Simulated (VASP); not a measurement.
A run of VASP 6.6.1 is set up as follows.

Contents of INCAR:

```
PREC = Accurate ; ENCUT = 600
EDIFF = 1E-7 ; ISMEAR = -1
SIGMA = 0.05 ; LREAL = F
LASPH = T ; NELM = 200
ALGO = Normal ; ISIF = 3
LWAVE = F ; LCHARG = F
GGA = CA ; IBRION = 2
NSW = 80 ; EDIFFG = -0.01
GGA_COMPAT = F ; NELMIN = 4
LMAXMIX = 6
```

KPOINTS

```
regular mesh
0
Gamma
  7 7 7
```

The input POSCAR:

```
Yb
1.0
    0.0000000000      2.7431000000      2.7431000000
    2.7431000000      0.0000000000      2.7431000000
    2.7431000000      2.7431000000      0.0000000000
Yb
1
Direct
    0.0000000000      0.0000000000      0.0000000000
```

Potentials or basis: VASP PAW PBE potentials, release 64 (Yb).

Launch:

```bash
$ cat potpaw_PBE.64/Yb/POTCAR > POTCAR
$ mpirun -np 1 vasp_std > vasp.out
```

(1) What does it give for the band gap on the k mesh?

(2) Predict the relaxed cell.

## Answers

(1) zero (bands 12 and 13 overlap by 0.06 eV).

(2) a = 3.466 Å, b = 3.466 Å, c = 3.466 Å, α = 60.00°, β = 60.00°, γ = 60.00°.

Caveat: spin-orbit coupling is left out, which moves the levels of the heavy elements.

Cost: the LDA cell relaxation behind this needed 5 min on one MPI rank of Intel Xeon (Emerald Rapids). The host was shared with other jobs.
